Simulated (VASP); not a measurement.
Set up this calculation in VASP 6.6.1, as the native input.

| Quantity | Value |
| --- | --- |
| Task | single point |
| Functional | PBE |
| Potentials or basis | VASP PAW PBE potentials, release 64 (Cd, Se) |
| Cutoff | 500 eV |
| k mesh | 4 × 4 × 2 |
| Occupations | gaussian, width 0.2 eV |
| Spin | no spin polarisation |
| Dipole correction | no |
| Further INCAR settings | ALGO = Normal; EDIFF = 1e-06; NBANDS = 29 |

The structure of Cd2Se3 lies in POSCAR:

```
Cd2Se3
1.0
    3.8580177488      0.0000000000      0.0000000000
    0.0000000000      3.8580177488      0.0000000000
    0.0000000000      0.0000000000      9.2163570803
Cd Se
2 3
Direct
    0.0000000000      0.0000000000      0.0000000000
    0.5000000000      0.5000000000      0.5000000000
    0.0000000000      0.0000000000      0.6346079536
    0.0000000000      0.0000000000      0.3653920464
    0.5000000000      0.5000000000      0.0000000000
```

These files were run (other wordings do the same):

INCAR

```
PREC = Accurate
ENCUT = 500
EDIFF = 1E-6
ISMEAR = 0
SIGMA = 0.2
LREAL = F
LASPH = T
NELM = 120
ALGO = Normal
ISIF = 2
LWAVE = F
LCHARG = F
GGA = PE
NBANDS = 29
GGA_COMPAT = F
```

KPOINTS

```
Automatic mesh
0
Gamma
  4 4 2
```

Potentials or basis: VASP PAW PBE potentials, release 64 (Cd, Se).

Run with:

```sh
$ cat potpaw_PBE.64/Cd/POTCAR potpaw_PBE.64/Se/POTCAR > POTCAR
$ mpirun -np 1 vasp_std > vasp.out
```

It gave:

```
Pressure               : 0.5 GPa
Largest force          : 0.078 eV/Å
Band gap on the k mesh : zero (bands 21 and 22 overlap by 1.48 eV)
```

Caveat: the k points lie up to 0.41 Å⁻¹ apart, too coarse for converged energies and pressures of a metal.

It took 61 s on 1 thread of Intel(R) Xeon(R) Processor (Emerald Rapids), on a shared host, peak memory 0.22 GiB.
